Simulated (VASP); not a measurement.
# Hf4Si4HO16 (a cell with a defect) in VASP: further runs

The runs below take Hf4Si4HO16 (a cell with a defect) through single point, with PBE.

Everything below comes from runs of VASP 6.6.1. Logs are shortened: lines on timing, memory, paths and dates and some standing lists are left out, and cuts for length are marked.

**1. The cell of the first run**

The cell holds a defect, 25 atoms: a = 6.647 Å, b = 6.647 Å, c = 6.015 Å, α = 90.00°, β = 90.00°, γ = 90.00°.

**2. Single point, PBE**

INCAR reads:

```
PREC = Accurate
ENCUT = 520
EDIFF = 1E-6
ISMEAR = -1
SIGMA = 0.01
LREAL = False
LASPH = True
NELM = 120
ALGO = Normal
ISIF = 2
LWAVE = False
LCHARG = True
GGA = PE
LELF = True
LVHAR = True
NBANDS = 94
NELECT = 154.0
GGA_COMPAT = False
```

KPOINTS reads:

```
regular mesh
0
Gamma
  1 1 1
```

POSCAR reads:

```
Hf4Si4HO16
1.0
    6.6465279200      0.0000000000      0.0000000000
    0.0000000000      6.6465279200      0.0000000000
    0.0000000000      0.0000000000      6.0147349600
Hf Si O H
4 4 16 1
Direct
    0.0172881242     -0.0053846159     -0.0093949277
    0.5539009306      0.4787800545      0.5016056435
    0.0145740755      0.4851193042      0.2399685123
    0.5137653887     -0.0234251630      0.7429823641
   -0.0006857716      0.5128959121      0.7524000692
    0.5127492190     -0.0152840703      0.2441311229
    0.0130323683     -0.0095604804      0.4910964522
    0.5009910498      0.4917174861     -0.0065839975
    0.0020786793      0.7947417153      0.3324038405
    0.5147109952      0.3038405953      0.8149413121
    0.1651424643      0.4831737771      0.5560414586
    0.7015404217     -0.0191081722      0.0691860910
    0.3270188625     -0.0022377097      0.0691468540
    0.7839247894      0.6022421102      0.6750403845
    0.0295730346      0.1630321896      0.2990718647
    0.4517731718      0.6834246474      0.8351352193
    0.3268565221      0.4623222887      0.1784367902
    0.8245539725      0.0092216569      0.6642937763
    0.0546801284      0.6872841061      0.9373230969
    0.5096151014      0.1696801719      0.4197962199
   -0.0047302893      0.3123481952      0.9120140848
    0.5068613328      0.7966547442      0.4182175967
    0.1997065259     -0.0017016403      0.6668712797
    0.6997166123      0.5126958076      0.1511722472
    0.8172578323      0.3590163208      0.4599462850
```

Potentials or basis: VASP PAW PBE potentials, release 64 (Hf_pv, Si, O, H).

Launch:

```
cat potpaw_PBE.64/Hf_pv/POTCAR potpaw_PBE.64/Si/POTCAR potpaw_PBE.64/O/POTCAR potpaw_PBE.64/H/POTCAR > POTCAR
mpirun -np 1 vasp_gam > vasp.out
```

OUTCAR:

```text
PREC = Accurate
   ENCUT = 520
   EDIFF = 1E-6
   ISMEAR = -1
   LREAL = False
   LASPH = True
   NELM = 120
   ISIF = 2
   GGA = PE
   NELECT = 154.0

 ion  position               nearest neighbor table
   1  0.017  0.995  0.991-  19 2.08  13 2.11  12 2.15  15 2.17  21 2.17  23 2.29  18 2.35   9 2.45
                             7 3.00   7 3.01   5 3.51   3 3.59   4 3.62   4 3.67   3 3.70
   2  0.554  0.479  0.502-  25 1.94  14 2.02  20 2.13  22 2.19  10 2.23  24 2.33  17 2.46  16 2.52
                            11 2.60   8 2.98   8 3.08   5 3.33   3 3.44   4 3.62   4 3.65
   3  0.015  0.485  0.240-  25 2.04  17 2.11   9 2.13  11 2.15  24 2.17  15 2.17  19 2.28  21 2.29
                             5 2.94   5 3.09   2 3.44   1 3.59   1 3.70
   4  0.514  0.977  0.743-  16 2.07  18 2.13  23 2.14  10 2.22  22 2.29  12 2.33  13 2.33  20 2.33
                             6 3.00   6 3.01   1 3.62   2 3.62   2 3.65   1 3.67
   5  0.999  0.513  0.752-  14 1.62  11 1.63  21 1.64  19 1.65   3 2.94   3 3.09   2 3.33   1 3.51

   6  0.513  0.985  0.244-  20 1.62  13 1.62  22 1.63  12 1.64   4 3.00   4 3.01
   7  0.013  0.990  0.491-   9 1.61  23 1.63  15 1.63  18 1.63   1 3.00   1 3.01
   8  0.501  0.492  0.993-  17 1.62  16 1.62  24 1.63  10 1.65   2 2.98   2 3.08
   9  0.002  0.795  0.332-   7 1.61   3 2.13   1 2.45
  10  0.515  0.304  0.815-   8 1.65   4 2.22   2 2.23
  11  0.165  0.483  0.556-   5 1.63   3 2.15   2 2.60
  12  0.702  0.981  0.069-   6 1.64   1 2.15   4 2.33
  13  0.327  0.998  0.069-   6 1.62   1 2.11   4 2.33
  14  0.784  0.602  0.675-   5 1.62   2 2.02
  15  0.030  0.163  0.299-   7 1.63   1 2.17   3 2.17
  16  0.452  0.683  0.835-   8 1.62   4 2.07   2 2.52
  17  0.327  0.462  0.178-   8 1.62   3 2.11   2 2.46
  18  0.825  0.009  0.664-   7 1.63   4 2.13   1 2.35
  19  0.055  0.687  0.937-   5 1.65   1 2.08   3 2.28
  20  0.510  0.170  0.420-   6 1.62   2 2.13   4 2.33
  21  0.995  0.312  0.912-   5 1.64   1 2.17   3 2.29
  22  0.507  0.797  0.418-   6 1.63   2 2.19   4 2.29
  23  0.200  0.998  0.667-   7 1.63   4 2.14   1 2.29
  24  0.700  0.513  0.151-   8 1.63   3 2.17   2 2.33
  25  0.817  0.359  0.460-   2 1.94   3 2.04

  LATTYP: Found a simple tetragonal cell.
 ALAT       =     6.6465279200
 C/A-ratio  =     0.9049439094

  Lattice vectors:

 A1 = (   6.6465279200,   0.0000000000,   0.0000000000)
 A2 = (   0.0000000000,   6.6465279200,   0.0000000000)
 A3 = (   0.0000000000,   0.0000000000,   6.0147349600)

Analysis of symmetry for initial positions (statically):
=====================================================================
 Subroutine PRICEL returns:
 Original cell was already a primitive cell.

 Routine SETGRP: Setting up the symmetry group for a
 simple tetragonal supercell.

 Subroutine GETGRP returns: Found  1 space group operations
 (whereof  1 operations were pure point group operations)
 out of a pool of 16 trial point group operations.

The static configuration has the point symmetry C_1 .

Analysis of symmetry for dynamics (positions and initial velocities):
=====================================================================
 Subroutine PRICEL returns:
 Original cell was already a primitive cell.

 Routine SETGRP: Setting up the symmetry group for a
 simple tetragonal supercell.

 Subroutine GETGRP returns: Found  1 space group operations
 (whereof  1 operations were pure point group operations)
 out of a pool of 16 trial point group operations.

The dynamic configuration has the point symmetry C_1 .

 Subroutine INISYM returns: Found  1 space group operations
 (whereof  1 operations are pure point group operations),
 and found     1 'primitive' translations

----------------------------------------------------------------------------------------

                                     Primitive cell

  volume of cell :     265.7089

  direct lattice vectors                    reciprocal lattice vectors
     6.646527920  0.000000000  0.000000000     0.150454495  0.000000000  0.000000000
     0.000000000  6.646527920  0.000000000     0.000000000  0.150454495  0.000000000
     0.000000000  0.000000000  6.014734960     0.000000000  0.000000000  0.166258365

  length of vectors
     6.646527920  6.646527920  6.014734960     0.150454495  0.150454495  0.166258365

  position of ions in fractional coordinates (direct lattice)
     0.017288124  0.994615384  0.990605072
     0.553900931  0.478780054  0.501605643
     0.014574076  0.485119304  0.239968512
     0.513765389  0.976574837  0.742982364
     0.999314228  0.512895912  0.752400069
     0.512749219  0.984715930  0.244131123
[... 17 lines left out ...]
     0.699716612  0.512695808  0.151172247
     0.817257832  0.359016321  0.459946285

  ion indices of the primitive-cell ions
   primitive index   ion index
                 1           1
                 2           2
                 3           3
                 4           4
                 5           5
                 6           6
[... 17 lines left out ...]
                24          24
                25          25

----------------------------------------------------------------------------------------

 KPOINTS: regular mesh

Automatic generation of k-mesh.
 Grid dimensions read from file:
 generate k-points for:    1    1    1

 Generating k-lattice:

  Cartesian coordinates                     Fractional coordinates (reciprocal lattice)
     0.150454495  0.000000000  0.000000000     1.000000000  0.000000000  0.000000000
     0.000000000  0.150454495  0.000000000     0.000000000  1.000000000  0.000000000
     0.000000000  0.000000000  0.166258365     0.000000000  0.000000000  1.000000000

  Length of vectors
     0.150454495  0.150454495  0.166258365

  Shift w.r.t. Gamma in fractional coordinates (k-lattice)
     0.000000000  0.000000000  0.000000000

 Subroutine IBZKPT returns following result:
 ===========================================

 Found      1 irreducible k-points:

 Following reciprocal coordinates:
            Coordinates               Weight
  0.000000  0.000000  0.000000      1.000000
   k-points           NKPTS =      1   k-points in BZ     NKDIM =      1   number of bands    NBANDS=     94
   number of dos      NEDOS =    301   number of ions     NIONS =     25
   total plane-waves  NPLWV = 120000
   dimension x,y,z NGX =    50 NGY =   50 NGZ =   48
   dimension x,y,z NGXF=   100 NGYF=  100 NGZF=   96
   ions per type =               4   4  16   1
   NGX,Y,Z   is equivalent  to a cutoff of  12.51, 12.51, 13.27 a.u.
   NGXF,Y,Z  is equivalent  to a cutoff of  25.01, 25.01, 26.53 a.u.
 SYSTEM =  unknown system
   PREC   = accura    normal or accurate (medium, high low for compatibility)
   ISTART =      0    job   : 0-new  1-cont  2-samecut
   ICHARG =      2    charge: 1-file 2-atom 10-const
   ISPIN  =      1    spin polarized calculation?
   LNONCOLLINEAR =      F non collinear calculations
   LSORBIT =      F    spin-orbit coupling
   LASPH  =      T    aspherical Exc in radial PAW
   ENCUT  =  520.0 eV  38.22 Ry    6.18 a.u.  12.36 12.36 11.18*2*pi/ulx,y,z
   NELM   =    120;   NELMIN=  2; NELMDL= -5     # of ELM steps
   EDIFF  = 0.1E-05   stopping-criterion for ELM
   LREAL  =      F    real-space projection
   EDIFFG = 0.1E-04   stopping-criterion for IOM
   NSW    =      0    number of steps for IOM
   IBRION =     -1    ionic relax: 0-MD 1-quasi-New 2-CG
   NFREE  =      0    steps in history (QN), initial steepest desc. (CG)
   ISIF   =      2    stress and relaxation
   ISYM   =      2    0-nonsym 1-usesym 2-fastsym
   POTIM  = 0.5000    time-step for ionic-motion
   TEBEG  =    0.0;   TEEND  =   0.0 temperature during run
   PSTRESS=    0.0 pullay stress
   NELECT =     154.0000    total number of electrons
   NUPDOWN=      -1.0000    fix difference up-down
   EMIN   =  10.00;   EMAX   =-10.00  energy-range for DOS
   EFERMI =   0.00;   METHOD = LEGACY
   ISMEAR =    -1;   SIGMA  =   0.01  broadening in eV -4-tet -1-fermi 0-gaus
   EFERMI_NEDOS =   21; number of points for ismear=-14 and -15
   IALGO  =     38    algorithm
   IMIX   =      4    mixing-type and parameters
     AMIX     =   0.40;   BMIX     =  1.00
     AMIX_MAG =   1.60;   BMIX_MAG =  1.00
  volume/ion in A,a.u.               =      10.63        71.72
  Fermi-wavevector in a.u.,A,eV,Ry     =   1.364938  2.579359 25.348423  1.863057
  Thomas-Fermi vector in A             =   2.491210
   LORBIT       =      0    0 simple, 1 ext, 2 COOP (PROOUT), +10 PAW based schemes
   GGA     = PE    functional components
   LHFCALC =     F    Hartree Fock is set to
   AEXX    =    0.0000 exact exchange contribution
   IVDW    =     0    specifies the selected vdW correction
   LEPSILON=     F    determine dielectric tensor
   LRPA    =     F    only Hartree local field effects (RPA)
 non-spin polarized calculation
  energy-cutoff  :      520.00
  volume of cell :      265.71
 maximum number of plane-waves:      3592
 NGX is ok and might be reduce to    50
   NGX = 25   NGY = 25   NGZ = 23

 number of electron     154.0000011 magnetization

 Free energy of the ion-electron system (eV)
  ---------------------------------------------------
  ext. energy  EPLUGINS =         0.00000000
  ---------------------------------------------------
  free energy    TOTEN  =      -209.37823817 eV

  energy without entropy =     -209.37823817  energy(sigma->0) =     -209.37823817

 E-fermi :   4.5345     XC(G=0): -11.0732

 val. band max:        4.1740860880   @ k =   0.0000   0.0000   0.0000
 cond. band min:       8.4521035075   @ k =   0.0000   0.0000   0.0000
 fundamental gap:      4.2780174195
 Fermi energy:         4.5345233693

 k-point     1 :       0.0000    0.0000    0.0000
  band No.  band energies     occupation
      1     -26.7669      2.00000
      2     -26.7195      2.00000
      3     -26.6975      2.00000
      4     -26.6287      2.00000
      5     -26.6103      2.00000
      6     -26.5793      2.00000
[... 81 lines left out ...]
     88       9.5524      0.00000
     89       9.7450      0.00000
 [bands above 89 left out]

------------------------ aborting loop because EDIFF is reached ----------------------------------------

  FORCE on cell =-STRESS in cart. coord.  units (eV):
  Direction    XX          YY          ZZ          XY          YZ          ZX
  --------------------------------------------------------------------------------------
  -------------------------------------------------------------------------------------
  Total        5.0880100      6.6835692     19.8092858     -1.0814840      3.1753052     -1.0237649
  in kB       30.6797898     40.3007260    119.4464474     -6.5211549     19.1465222     -6.1731189
  external PRESSURE =      63.4756544 kB  Pullay stress =       0.0000000 kB

 VOLUME and BASIS-vectors are now :
 -----------------------------------------------------------------------------
  energy-cutoff  :      520.00
  volume of cell :      265.71
      direct lattice vectors                 reciprocal lattice vectors
     6.646527920  0.000000000  0.000000000     0.150454495  0.000000000  0.000000000
     0.000000000  6.646527920  0.000000000     0.000000000  0.150454495  0.000000000
     0.000000000  0.000000000  6.014734960     0.000000000  0.000000000  0.166258365

 POSITION                                       TOTAL-FORCE (eV/Angst)
 -----------------------------------------------------------------------------------
      0.11491      6.61074      5.95823         0.038916      0.010403      0.019201
      3.68152      3.18222      3.01703         0.063097      0.024609      0.041098
      0.09687      3.22436      1.44335         0.071146      0.006171     -0.012266
      3.41476      6.49083      4.46884        -0.034249     -0.026323      0.001749
      6.64197      3.40898      4.52549         0.008550     -0.004141      0.023988
      3.40800      6.54494      1.46838        -0.010788     -0.009616     -0.016687
[... 17 lines left out ...]
      4.65069      3.40765      0.90926         0.130109     -0.019564      0.124347
      5.43193      2.38621      2.76646        -0.011525      0.018717     -0.008369
 -----------------------------------------------------------------------------------
    total drift:                               -0.000282      0.000737     -0.000475

  FREE ENERGIE OF THE ION-ELECTRON SYSTEM (eV)
  ---------------------------------------------------
  free  energy   TOTEN  =      -209.3782381709 eV

  energy  without entropy=     -209.3782381709  energy(sigma->0) =     -209.37823817
```

Run time: 85 s. Hardware: 1 thread of Intel Xeon 8481C, shared host; peak memory 0.33 GiB.

Results:

```
Free energy   : -209.3782 eV
Largest force : 0.227 eV/Å
```

Forces in eV/Å, atoms in the order of the input:
```
Hf   0.039  0.010  0.019
Hf   0.063  0.025  0.041
Hf   0.071  0.006 -0.012
Hf  -0.034 -0.026  0.002
Si   0.009 -0.004  0.024
Si  -0.011 -0.010 -0.017
Si   0.006  0.003  0.010
Si   0.007 -0.008 -0.026
O    0.004 -0.155 -0.103
O    0.015 -0.082 -0.120
O    0.012 -0.010 -0.153
O    0.128  0.006 -0.115
O   -0.140  0.002 -0.120
O   -0.189 -0.066 -0.107
O   -0.010  0.106 -0.147
O    0.040  0.176 -0.093
O   -0.150  0.012  0.104
O   -0.134 -0.015  0.110
O   -0.025  0.128  0.111
O    0.032  0.133  0.123
O    0.004 -0.116  0.112
O    0.020 -0.105  0.122
O    0.126 -0.011  0.117
O    0.130 -0.020  0.124
H   -0.012  0.019 -0.008
```

Levels at points of the mesh, in eV from the Fermi level:
```csv
k point,band 75,band 76,band 77,band 78,band 79,band 80
"(0.00, 0.00, 0.00)",-1.49,-1.37,-0.36,3.92,3.98,4.13
```

Caveat: the k points lie up to 1.04 Å⁻¹ apart, too coarse for converged energies, forces and pressures; the cell carries a net charge on a neutralising background, which shifts energy and pressure; the cell is charged against a uniform background, so pressure and absolute levels hang on convention; spin-orbit coupling is left out, which moves the levels of the heavy elements.

**3. Single point, PBE**

INCAR reads:

```
PREC = Accurate
ENCUT = 520
EDIFF = 1E-6
ISMEAR = -1
SIGMA = 0.01
LREAL = F
LASPH = T
NELM = 120
ALGO = Normal
ISIF = 2
LWAVE = F
LCHARG = F
GGA = PE
NELECT = 152.0
NBANDS = 94
GGA_COMPAT = F
```

KPOINTS is that of step 2.

POSCAR reads:

```
Hf4Si4HO16
1.0
    6.6465279200      0.0000000000      0.0000000000
    0.0000000000      6.6465279200      0.0000000000
    0.0000000000      0.0000000000      6.0147349600
Hf Si O H
4 4 16 1
Direct
   -0.0044588213     -0.0043279953     -0.0110870440
    0.4991061631      0.5060597370      0.4972569712
    0.0040612210      0.5151585656      0.2441190329
    0.4985226425     -0.0015499882      0.7470489815
    0.0008262227      0.4957152686      0.7459650583
    0.4965067712     -0.0010018423      0.2434150855
   -0.0039270209     -0.0083905491      0.5027832181
    0.5000244986      0.4981819233     -0.0044131023
    0.0094378320      0.8200121644      0.3139745076
    0.5064938268      0.3109672768      0.8199673495
    0.1840870822      0.4831943679      0.5644185958
    0.6813646842     -0.0153015132      0.0654150469
    0.3005217009      0.0209046411      0.0846660524
    0.8103311217      0.5160524336      0.5767069593
   -0.0652656115      0.1911414605      0.3401737557
    0.4808787693      0.6887086066      0.8250110360
    0.3137928626      0.4846319218      0.1735484454
    0.8130768869     -0.0247462607      0.6774323697
    0.0213895531      0.6870076889      0.9162934435
    0.5446986540      0.1887919137      0.4122156782
   -0.0076011928      0.3092221108      0.9227312634
    0.4863957503      0.8146372787      0.4208039618
    0.1908744900      0.0210757137      0.6558064491
    0.6920664028      0.5112206014      0.1649643171
    0.7808170206      0.2038513719      0.3605299600
```

Potentials or basis: VASP PAW PBE potentials, release 64 (Hf_pv, Si, O, H).

Launch:

```
cat potpaw_PBE.64/Hf_pv/POTCAR potpaw_PBE.64/Si/POTCAR potpaw_PBE.64/O/POTCAR potpaw_PBE.64/H/POTCAR > POTCAR
mpirun -np 1 vasp_gam > vasp.out
```

It took 66 s on 1 thread of Intel Xeon (Emerald Rapids), shared host; peak memory 0.33 GiB.

It converged, with:

| Item | Value |
| --- | --- |
| Free energy | -222.8015 eV |
| Largest force | 0.212 eV/Å |

Forces on the atoms (eV/Å):
```
Hf   0.003 -0.034 -0.018
Hf  -0.011  0.026  0.004
Hf   0.020  0.072 -0.009
Hf   0.009 -0.018  0.004
Si   0.002  0.006  0.015
Si  -0.011  0.004  0.000
Si   0.024  0.012 -0.020
Si   0.000 -0.001 -0.001
O    0.001 -0.159 -0.140
O   -0.003 -0.137 -0.116
O    0.131  0.017 -0.125
O    0.123  0.008 -0.130
O   -0.151 -0.013 -0.105
O   -0.150 -0.006 -0.113
O    0.078  0.072 -0.064
O    0.010  0.140 -0.121
O   -0.138  0.020  0.121
O   -0.132  0.018  0.143
O   -0.017  0.135  0.127
O   -0.020  0.124  0.094
O    0.001 -0.139  0.103
O    0.005 -0.149  0.126
O    0.163 -0.012  0.116
O    0.142  0.004  0.111
H   -0.082  0.012 -0.002
```

Levels at points of the mesh, in eV from the Fermi level:
| k point | band 74 | band 75 | band 76 | band 77 | band 78 | band 79 |
| --- | --- | --- | --- | --- | --- | --- |
| (0.00, 0.00, 0.00) | -0.77 | -0.71 | -0.26 | 5.11 | 5.30 | 5.45 |

Caveat: the k points lie up to 1.04 Å⁻¹ apart, too coarse for converged energies, forces and pressures; the cell carries a net charge on a neutralising background, which shifts energy and pressure; the cell is charged against a uniform background, so pressure and absolute levels hang on convention; spin-orbit coupling is left out, which moves the levels of the heavy elements.

(Continued in part 2 of 2.)
